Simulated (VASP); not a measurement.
# BN (P6_3/mmc) in VASP: notebook

The runs below take BN through single point, with PBE.

Everything below comes from runs of VASP 6.6.1. Logs are shortened: lines on timing, memory, paths and dates and some standing lists are left out, and cuts for length are marked.

## (1) The cell of the first run

Symmetry: P6_3/mmc, No. 194, hexagonal system. Conventional cell: a = 2.629 Å, b = 2.629 Å, c = 6.661 Å, α = 90.00°, β = 90.00°, γ = 120.00°. B (site symmetry -6m2) has 3 N at 1.52 Å within 2.0 Å. Within 2.0 Å of N (site symmetry -6m2) lie 3 B at 1.52 Å.

## (2) Single point, PBE (strain +0.050 along x and y, +0.000 along z)

The input, INCAR:

```
SYSTEM = BN
PREC = Accurate ; ENCUT = 600
EDIFF = 1E-6 ; ISMEAR = 0
SIGMA = 0.05 ; LREAL = .FALSE.
LASPH = .TRUE. ; NELM = 120
ALGO = Normal ; ISIF = 2
LWAVE = .FALSE. ; LCHARG = .FALSE.
GGA = PE ; NBANDS = 16
GGA_COMPAT = .FALSE.
```

The input, KPOINTS:

```
regular mesh
0
G
  12 12 4
  0 0 0
```

The input, POSCAR:

```
BN
1.0
    2.6291912895      0.0000000000      0.0000000000
   -1.3145956448      2.2769464481      0.0000000000
    0.0000000000      0.0000000000      6.6612000000
B N
2 2
Direct
    0.3333333333      0.6666666667      0.2500000000
    0.6666666667      0.3333333333      0.7500000000
    0.3333333333      0.6666666667      0.7500000000
    0.6666666667      0.3333333333      0.2500000000
```

Potentials or basis: VASP PAW PBE potentials, release 64 (B, N).

On the command line:

```sh
$ cat potpaw_PBE.64/B/POTCAR potpaw_PBE.64/N/POTCAR > POTCAR
$ mpirun -np 1 vasp_std > vasp.out
```

OUTCAR:

```text
SYSTEM = BN
   PREC = Accurate
   ENCUT = 600
   EDIFF = 1E-6
   ISMEAR = 0
   LREAL = .FALSE.
   LASPH = .TRUE.
   NELM = 120
   ISIF = 2
   GGA = PE

 ion  position               nearest neighbor table
   1  0.333  0.667  0.250-   4 1.52   4 1.52   4 1.52
   2  0.667  0.333  0.750-   3 1.52   3 1.52   3 1.52
   3  0.333  0.667  0.750-   2 1.52   2 1.52   2 1.52
   4  0.667  0.333  0.250-   1 1.52   1 1.52   1 1.52

  LATTYP: Found a hexagonal cell.
 ALAT       =     2.6291912895
 C/A-ratio  =     2.5335547195

  Lattice vectors:

 A1 = (   2.6291912895,   0.0000000000,   0.0000000000)
 A2 = (  -1.3145956448,   2.2769464481,   0.0000000000)
 A3 = (   0.0000000000,   0.0000000000,   6.6612000000)

Analysis of symmetry for initial positions (statically):
=====================================================================
 Subroutine PRICEL returns:
 Original cell was already a primitive cell.

 Routine SETGRP: Setting up the symmetry group for a
 hexagonal supercell.

 Subroutine GETGRP returns: Found 24 space group operations
 (whereof 12 operations were pure point group operations)
 out of a pool of 24 trial point group operations.

The static configuration has the point symmetry D_3d.
 The point group associated with its full space group is D_6h.

Analysis of symmetry for dynamics (positions and initial velocities):
=====================================================================
 Subroutine PRICEL returns:
 Original cell was already a primitive cell.

 Routine SETGRP: Setting up the symmetry group for a
 hexagonal supercell.

 Subroutine GETGRP returns: Found 24 space group operations
 (whereof 12 operations were pure point group operations)
 out of a pool of 24 trial point group operations.

The dynamic configuration has the point symmetry D_3d.
 The point group associated with its full space group is D_6h.

 Subroutine INISYM returns: Found 24 space group operations
 (whereof 12 operations are pure point group operations),
 and found     1 'primitive' translations

----------------------------------------------------------------------------------------

                                     Primitive cell

  volume of cell :      39.8775

  direct lattice vectors                    reciprocal lattice vectors
     2.629191290  0.000000000  0.000000000     0.380345091  0.219592341  0.000000000
    -1.314595645  2.276946448  0.000000000     0.000000000  0.439184681  0.000000000
     0.000000000  0.000000000  6.661200000     0.000000000  0.000000000  0.150123101

  length of vectors
     2.629191290  2.629191290  6.661200000     0.439184681  0.439184681  0.150123101

  position of ions in fractional coordinates (direct lattice)
     0.333333333  0.666666667  0.250000000
     0.666666667  0.333333333  0.750000000
     0.333333333  0.666666667  0.750000000
     0.666666667  0.333333333  0.250000000

  ion indices of the primitive-cell ions
   primitive index   ion index
                 1           1
                 2           2
                 3           3
                 4           4

----------------------------------------------------------------------------------------

 KPOINTS: regular mesh

Automatic generation of k-mesh.
 Grid dimensions read from file:
 generate k-points for:   12   12    4

 Generating k-lattice:

  Cartesian coordinates                     Fractional coordinates (reciprocal lattice)
     0.031695424  0.018299362  0.000000000     0.083333333  0.000000000  0.000000000
     0.000000000  0.036598723  0.000000000     0.000000000  0.083333333  0.000000000
     0.000000000  0.000000000  0.037530775     0.000000000  0.000000000  0.250000000

  Length of vectors
     0.036598723  0.036598723  0.037530775

  Shift w.r.t. Gamma in fractional coordinates (k-lattice)
     0.000000000  0.000000000  0.000000000

 Subroutine IBZKPT returns following result:
 ===========================================

 Found     57 irreducible k-points:

 Following reciprocal coordinates:
            Coordinates               Weight
  0.000000  0.000000  0.000000      1.000000
  0.083333  0.000000  0.000000      6.000000
  0.166667 -0.000000  0.000000      6.000000
  0.250000  0.000000  0.000000      6.000000
  0.333333  0.000000  0.000000      6.000000
  0.416667  0.000000  0.000000      6.000000
[... 16 lines left out ...]
  0.250000  0.000000  0.250000     12.000000
  0.333333  0.000000  0.250000     12.000000
 [... further k-points ...]
   k-points           NKPTS =     57   k-points in BZ     NKDIM =     57   number of bands    NBANDS=     16
   number of dos      NEDOS =    301   number of ions     NIONS =      4
   total plane-waves  NPLWV =  31104
   dimension x,y,z NGX =    24 NGY =   24 NGZ =   54
   dimension x,y,z NGXF=    48 NGYF=   48 NGZF=  108
   ions per type =               2   2
   NGX,Y,Z   is equivalent  to a cutoff of  15.18, 15.18, 13.48 a.u.
   NGXF,Y,Z  is equivalent  to a cutoff of  30.35, 30.35, 26.95 a.u.
 SYSTEM =  BN
   PREC   = accura    normal or accurate (medium, high low for compatibility)
   ISTART =      0    job   : 0-new  1-cont  2-samecut
   ICHARG =      2    charge: 1-file 2-atom 10-const
   ISPIN  =      1    spin polarized calculation?
   LNONCOLLINEAR =      F non collinear calculations
   LSORBIT =      F    spin-orbit coupling
   LASPH  =      T    aspherical Exc in radial PAW
   ENCUT  =  600.0 eV  44.10 Ry    6.64 a.u.   5.25  5.25 13.30*2*pi/ulx,y,z
   NELM   =    120;   NELMIN=  2; NELMDL= -5     # of ELM steps
   EDIFF  = 0.1E-05   stopping-criterion for ELM
   LREAL  =      F    real-space projection
   EDIFFG = 0.1E-04   stopping-criterion for IOM
   NSW    =      0    number of steps for IOM
   IBRION =     -1    ionic relax: 0-MD 1-quasi-New 2-CG
   NFREE  =      0    steps in history (QN), initial steepest desc. (CG)
   ISIF   =      2    stress and relaxation
   ISYM   =      2    0-nonsym 1-usesym 2-fastsym
   POTIM  = 0.5000    time-step for ionic-motion
   TEBEG  =    0.0;   TEEND  =   0.0 temperature during run
   PSTRESS=    0.0 pullay stress
   NELECT =      16.0000    total number of electrons
   NUPDOWN=      -1.0000    fix difference up-down
   EMIN   =  10.00;   EMAX   =-10.00  energy-range for DOS
   EFERMI =   0.00;   METHOD = LEGACY
   ISMEAR =     0;   SIGMA  =   0.05  broadening in eV -4-tet -1-fermi 0-gaus
   EFERMI_NEDOS =   21; number of points for ismear=-14 and -15
   IALGO  =     38    algorithm
   IMIX   =      4    mixing-type and parameters
     AMIX     =   0.40;   BMIX     =  1.00
     AMIX_MAG =   1.60;   BMIX_MAG =  1.00
  volume/ion in A,a.u.               =       9.97        67.28
  Fermi-wavevector in a.u.,A,eV,Ry     =   1.207459  2.281766 19.836707  1.457957
  Thomas-Fermi vector in A             =   2.343096
   LORBIT       =      0    0 simple, 1 ext, 2 COOP (PROOUT), +10 PAW based schemes
   GGA     = PE    functional components
   LHFCALC =     F    Hartree Fock is set to
   AEXX    =    0.0000 exact exchange contribution
   IVDW    =     0    specifies the selected vdW correction
   LEPSILON=     F    determine dielectric tensor
   LRPA    =     F    only Hartree local field effects (RPA)
 non-spin polarized calculation
 Gauss-broadening in eV      SIGMA  =   0.05
  energy-cutoff  :      600.00
  volume of cell :       39.88
 maximum number of plane-waves:      1347
 NGX is ok and might be reduce to    24

 number of electron      15.9999999 magnetization

 Free energy of the ion-electron system (eV)
  ---------------------------------------------------
  ext. energy  EPLUGINS =         0.00000000
  ---------------------------------------------------
  free energy    TOTEN  =       -34.70795760 eV

  energy without entropy =      -34.70795760  energy(sigma->0) =      -34.70795760

 E-fermi :   1.9274     XC(G=0):  -9.7509

 val. band max:        1.6819614914   @ k =   0.3333   0.2500   0.0000
 cond. band min:       5.6792991685   @ k =   0.5000   0.0000   0.0000
 fundamental gap:      3.9973376771
 Fermi energy:         1.9274318393

 k-point     1 :       0.0000    0.0000    0.0000
  band No.  band energies     occupation
      1     -15.3098      2.00000
      2     -15.0091      2.00000
      3      -3.8738      2.00000
      4      -1.6880      2.00000
      5       0.1732      2.00000
      6       0.1732      2.00000
[... 8 lines left out ...]
     15      12.1521      0.00000
     16      13.0219      0.00000

 k-point     2 :       0.0833    0.0000    0.0000
  band No.  band energies     occupation
      1     -15.1882      2.00000
      2     -14.8921      2.00000
      3      -3.7079      2.00000
      4      -1.5429      2.00000
      5      -0.3560      2.00000
      6      -0.3147      2.00000
[... 8 lines left out ...]
     15      12.5991      0.00000
     16      12.6610      0.00000

 k-point     3 :       0.1667   -0.0000    0.0000
  band No.  band energies     occupation
      1     -14.8309      2.00000
      2     -14.5489      2.00000
      3      -3.2168      2.00000
      4      -1.6786      2.00000
      5      -1.6298      2.00000
      6      -1.1173      2.00000
[... 8 lines left out ...]
     15      13.9190      0.00000
     16      14.0449      0.00000

 k-point     4 :       0.2500    0.0000    0.0000
  band No.  band energies     occupation
      1     -14.2650      2.00000
      2     -14.0086      2.00000
      3      -3.3286      2.00000
      4      -3.2574      2.00000
      5      -2.4243      2.00000
      6      -1.2372      2.00000
[... 8 lines left out ...]
     15      15.8789      0.00000
     16      15.9962      0.00000
[... 324 lines left out ...]
 k-point    22 :       0.1667   -0.0000    0.2500
  band No.  band energies     occupation
      1     -14.7917      2.00000
      2     -14.5924      2.00000
      3      -2.9685      2.00000
      4      -1.7122      2.00000
      5      -1.6576      2.00000
      6      -1.4222      2.00000
[... 8 lines left out ...]
     15      13.9366      0.00000
     16      14.0256      0.00000

 k-point    23 :       0.2500    0.0000    0.2500
  band No.  band energies     occupation
      1     -14.2292      2.00000
      2     -14.0479      2.00000
      3      -3.3300      2.00000
      4      -3.2749      2.00000
      5      -2.1655      2.00000
      6      -1.2273      2.00000
[... 8 lines left out ...]
     15      15.8945      0.00000
     16      15.9773      0.00000

 k-point    24 :       0.3333    0.0000    0.2500
  band No.  band energies     occupation
      1     -13.5271      2.00000
      2     -13.3752      2.00000
      3      -4.9331      2.00000
      4      -4.8675      2.00000
      5      -1.7775      2.00000
      6      -1.7246      2.00000
[... 8 lines left out ...]
     15      16.9843      0.00000
     16      18.0491      0.00000

 [... further k-points ...]
[... 5 lines left out ...]
  --------------------------------------------------------------------------------------
  -------------------------------------------------------------------------------------
  Total       -9.8163071     -9.8163071      0.5420967      0.0000000     -0.0000000      0.0000000
  in kB     -394.3948576   -394.3948576     21.7801016      0.0000000     -0.0000000      0.0000000
  external PRESSURE =    -255.6698712 kB  Pullay stress =       0.0000000 kB

 VOLUME and BASIS-vectors are now :
 -----------------------------------------------------------------------------
  energy-cutoff  :      600.00
  volume of cell :       39.88
      direct lattice vectors                 reciprocal lattice vectors
     2.629191290  0.000000000  0.000000000     0.380345091  0.219592341  0.000000000
    -1.314595645  2.276946448  0.000000000     0.000000000  0.439184681  0.000000000
     0.000000000  0.000000000  6.661200000     0.000000000  0.000000000  0.150123101

 POSITION                                       TOTAL-FORCE (eV/Angst)
 -----------------------------------------------------------------------------------
     -0.00000      1.51796      1.66530        -0.000000      0.000000      0.000000
      1.31460      0.75898      4.99590         0.000000      0.000000      0.000000
     -0.00000      1.51796      4.99590        -0.000000      0.000000      0.000000
      1.31460      0.75898      1.66530         0.000000     -0.000000      0.000000
 -----------------------------------------------------------------------------------
    total drift:                                0.000000     -0.000000      0.000000

  FREE ENERGIE OF THE ION-ELECTRON SYSTEM (eV)
  ---------------------------------------------------
  free  energy   TOTEN  =       -34.7079575960 eV

  energy  without entropy=      -34.7079575960  energy(sigma->0) =      -34.70795760
```

It took 30 s on 1 thread of Intel Xeon (Emerald Rapids), shared host; peak memory 0.19 GiB.

What came out:

```yaml
Free_energy: -34.7080 eV
Pressure: -25.6 GPa
Band_gap_on_the_k_mesh: 4.00 eV (least direct gap 4.27 eV)
```

Caveat: the cell differs from its parent crystal (strain +0.050 along x and y, +0.000 along z); the stress differs along the axes, from -39 to 2 GPa; this functional lacks dispersion, which binds layers or chains, so the pressure and a relaxed spacing across them are unreliable.

## (3) Single point, PBE (strain +0.050 along x and y, -0.025 along z)

The input, INCAR:

```
SYSTEM = BN
PREC = Accurate
ENCUT = 600
EDIFF = 1E-6
ISMEAR = 0
SIGMA = 0.05
LREAL = .FALSE.
LASPH = .TRUE.
NELM = 120
ALGO = Normal
ISIF = 2
LWAVE = .FALSE.
LCHARG = .FALSE.
GGA = PE
NBANDS = 16
GGA_COMPAT = .FALSE.
```

The input, KPOINTS:

```
Automatic mesh
0
G
  12 12 4
  0 0 0
```

Edit POSCAR of step 2 so:

```diff
@@ -4,3 +4,3 @@
    -1.3145956448      2.2769464481      0.0000000000
-    0.0000000000      0.0000000000      6.6612000000
+    0.0000000000      0.0000000000      6.4946700000
 B N
```

Potentials or basis: VASP PAW PBE potentials, release 64 (B, N).

On the command line:

```sh
$ cat potpaw_PBE.64/B/POTCAR potpaw_PBE.64/N/POTCAR > POTCAR
$ mpirun -np 1 vasp_std > vasp.out
```

It took 30 s on 1 thread of Intel Xeon 8481C, shared host; peak memory 0.19 GiB.

The run converged. Its results:

```yaml
Free_energy: -34.6905 eV
Pressure: -25.9 GPa
Band_gap_on_the_k_mesh: 3.95 eV (least direct gap 4.24 eV)
```

Stress tensor (GPa, compression positive):
```
-40.37   0.00   0.00
  0.00 -40.37   0.00
  0.00   0.00   2.95
```

Levels at points of the mesh, in eV from the valence-band top:
| k point | band 5 | band 6 | band 7 | band 8 | band 9 | band 10 | band 11 | band 12 |
| --- | --- | --- | --- | --- | --- | --- | --- | --- |
| (0.00, 0.00, 0.00) | -1.54 | -1.54 | -1.48 | -1.48 | 5.19 | 9.80 | 9.81 | 10.29 |
| (0.50, 0.00, 0.00) | -3.99 | -3.89 | -1.47 | -0.29 | 3.95 | 5.37 | 8.18 | 8.35 |
| (0.00, 0.00, 0.50) | -1.51 | -1.51 | -1.51 | -1.51 | 7.38 | 7.38 | 10.38 | 10.38 |
| (0.50, 0.00, 0.50) | -3.94 | -3.94 | -0.84 | -0.84 | 4.38 | 4.38 | 8.41 | 8.41 |

Caveat: the cell differs from its parent crystal (strain +0.050 along x and y, -0.025 along z); the stress differs along the axes, from -40 to 3 GPa; this functional lacks dispersion, which binds layers or chains, so the pressure and a relaxed spacing across them are unreliable. A k mesh can miss the band edges.

## (4) Single point, PBE (strain +0.000 along x and y, +0.025 along z)

The input, INCAR:

```
SYSTEM = BN
PREC     = Accurate       ! precision mode
ENCUT    = 600            ! plane-wave cutoff, eV
EDIFF    = 1E-6           ! SCF threshold, eV
ISMEAR   = 0              ! smearing method
SIGMA    = 0.05           ! smearing width, eV
LREAL    = .False.        ! projectors in reciprocal space
LASPH    = .True.         ! aspherical terms in the spheres
NELM     = 120            ! most SCF steps
ALGO     = Normal         ! electronic algorithm
ISIF     = 2              ! what is computed and relaxed
LWAVE    = .False.        ! write WAVECAR
LCHARG   = .True.         ! write CHGCAR
GGA      = PE             ! functional
LELF     = .True.         ! ELF
LVHAR    = .True.       
NBANDS   = 16             ! bands
GGA_COMPAT= .False.
```

The input, KPOINTS:

```
Automatic mesh
0
Gamma
  12 12 4
  0 0 0
```

The input, POSCAR:

```
BN
1.0
    2.5039917043      0.0000000000      0.0000000000
   -1.2519958522      2.1685204268      0.0000000000
    0.0000000000      0.0000000000      6.8277300000
B N
2 2
Direct
    0.3333333333      0.6666666667      0.2500000000
    0.6666666667      0.3333333333      0.7500000000
    0.3333333333      0.6666666667      0.7500000000
    0.6666666667      0.3333333333      0.2500000000
```

On the command line:

```sh
$ cat potpaw_PBE.64/B/POTCAR potpaw_PBE.64/N/POTCAR > POTCAR
$ mpirun -np 1 vasp_std > vasp.out
```

It took 70 s on 1 thread of Intel Xeon 8481C, shared host; peak memory 0.17 GiB.

It converged, with:

```yaml
Free_energy: -35.1753 eV
Pressure: 2.9 GPa
Band_gap_on_the_k_mesh: 4.32 eV (least direct gap 4.65 eV)
```

Stress tensor (GPa, compression positive):
```
3.43 0.00 0.00
0.00 3.43 0.00
0.00 0.00 1.88
```

Levels at points of the mesh, in eV from the valence-band top:
```csv
k point,band 6,band 7,band 8,band 9,band 10,band 11
"(0.00, 0.00, 0.00)",-1.33,-1.30,-1.30,5.10,9.99,11.56
"(0.50, 0.00, 0.00)",-4.09,-1.36,-0.49,4.32,5.53,9.51
"(0.00, 0.00, 0.50)",-1.32,-1.32,-1.32,7.31,7.31,11.61
"(0.50, 0.00, 0.50)",-4.11,-0.91,-0.91,4.75,4.75,9.90
```

Caveat: the cell differs from its parent crystal (strain +0.000 along x and y, +0.025 along z); this functional lacks dispersion, which binds layers or chains, so the pressure and a relaxed spacing across them are unreliable. A k mesh can miss the band edges.

## (5) The runs side by side

```csv
cell,gap on the mesh (eV),pressure (GPa)
"a = 2.629, b = 2.629, c = 6.661 Å, angles 90.0, 90.0, 120.0°, 4 atoms",4.00,-25.6
"a = 2.629, b = 2.629, c = 6.495 Å, angles 90.0, 90.0, 120.0°, 4 atoms",3.95,-25.9
"a = 2.504, b = 2.504, c = 6.828 Å, angles 90.0, 90.0, 120.0°, 4 atoms",4.32,2.9
```

Alike in all rows: task single point; level PBE; potentials or basis VASP PAW PBE potentials, release 64 (B, N); no spin polarisation; k mesh 12 × 12 × 4; cutoff (eV) 600; smearing gaussian 0.05 eV.

Caveats: this functional lacks dispersion, which binds layers or chains, so the pressure and a relaxed spacing across them are unreliable; the stress differs along the axes, from -39 to 2 GPa (at least some runs); the stress differs along the axes, from -40 to 3 GPa (at least some runs).

Absolute energies hang on the potentials; compare differences alone.
